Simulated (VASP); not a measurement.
Here is a VASP 6.6.1 calculation.

File POSCAR:

```
GaN
1.0
    2.2535006075     -2.2535006075      0.0000000000
    2.2535006075      0.0000000000     -2.2535006075
   11.2675030375      7.8872521262      7.8872521262
Ga N
6 6
Direct
    0.6354333333      0.6354333333      0.0624666667
   -0.4479000000     -0.4479000000      0.8958000000
    0.2187666667      0.2187666667      0.2291333333
    0.3854333333      0.3854333333      0.5624666667
   -0.1979000000     -0.1979000000      0.3958000000
   -0.0312333333     -0.0312333333      0.7291333333
    0.4479333333      0.4479333333      0.4374666667
    0.8646000000      0.8646000000      0.2708000000
    0.0312666667      0.0312666667      0.6041333333
    0.1979333333      0.1979333333      0.9374666667
   -0.3854000000     -0.3854000000      0.7708000000
    0.2812666667      0.2812666667      0.1041333333
```

File INCAR.step1:

```
SYSTEM = GaN
  PREC = Accurate
  ENCUT = 520
  ISMEAR = 0
  SIGMA = 0.05
  LREAL = .False.
  LASPH = .True.
  NELM = 60
  NBANDS = 66
  GGA = PE
  ALGO = Normal
  EDIFF = 1E-4
  LWAVE = .True.
  LCHARG = .False.
```

Contents of INCAR.step2:

```
SYSTEM = GaN
  PREC = Accurate
  ENCUT = 520
  EDIFF = 1E-7
  ISMEAR = 0
  SIGMA = 0.05
  LREAL = .False.
  LASPH = .True.
  NELM = 60
  ALGO = Normal
  ISIF = 2
  LWAVE = .False.
  LCHARG = .False.
  METAGGA = R2SCAN
  LMIXTAU = .True.
  NBANDS = 66
  ISTART = 1
```

Contents of KPOINTS:

```
regular mesh
0
Gamma
  10 10 2
  0 0 0
```

Potentials or basis: VASP PAW PBE potentials, release 64 (Ga_d, N).

Launch:

```console
$ cat potpaw_PBE.64/Ga_d/POTCAR potpaw_PBE.64/N/POTCAR > POTCAR
$ cp INCAR.step1 INCAR
$ mpirun -np 1 vasp_std > vasp.out
$ cp INCAR.step2 INCAR
$ mpirun -np 1 vasp_std > vasp.out
```

Task: Estimate the largest force.

Result: 0.718 eV/Å.

Task: Predict the band gap on the k mesh.

Result: 1.52 eV.

Task: What does it give for the pressure?

Result: -1.0 GPa.

Stress tensor (GPa, compression positive):
```
 3.24  1.41  1.41
 1.41 -3.13  1.96
 1.41  1.96 -3.13
```

Caveat: the PAW data sets were made with another functional, which shifts forces and pressure a little. A k mesh can miss the band edges.

Cost: the r2SCAN single point behind this (12 atoms in its input) took 54 min of wall time on one MPI rank of Intel Xeon 8259CL. The host was shared with other jobs, which can slow a run.
